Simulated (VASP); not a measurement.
Si12N16O (a cell with a defect), 29 atoms in the cell. The cell holds a defect, 29 atoms: a = 7.663 Å, b = 7.663 Å, c = 5.852 Å, α = 90.00°, β = 90.00°, γ = 120.00°. 

| Item | Value |
| --- | --- |
| Program | VASP 6.6.1 |
| Task | relaxation of the atoms |
| Functional | PBE |
| Potentials or basis | VASP PAW PBE potentials, release 64 (Si, N, O) |
| Cutoff | 520 eV |
| k mesh | 1 × 1 × 1, shifted |
| Occupations | fermi-dirac, width 0.01 eV |
| Spin | no spin polarisation |
| Dipole correction | no |
| Further INCAR settings | LREAL = Auto; ALGO = Normal; EDIFF = 1e-06; IBRION = 2; EDIFFG = -0.02; NSW = 90 |

Potentials or basis: VASP PAW PBE potentials, release 64 (Si, N, O).

Launch:

```sh
$ cat potpaw_PBE.64/Si/POTCAR potpaw_PBE.64/N/POTCAR potpaw_PBE.64/O/POTCAR > POTCAR
$ mpirun -np 1 vasp_std > vasp.out
```

Hardware: 1 thread of Intel Xeon 8259CL, with other jobs on the host.

Task: Estimate the wall time of this run.

Result: Wall time 29 min on 1 thread of Intel Xeon 8259CL, with other jobs on the host, peak memory 0.47 GiB. Counts: scf iterations 95, k points 2, ion steps 13.
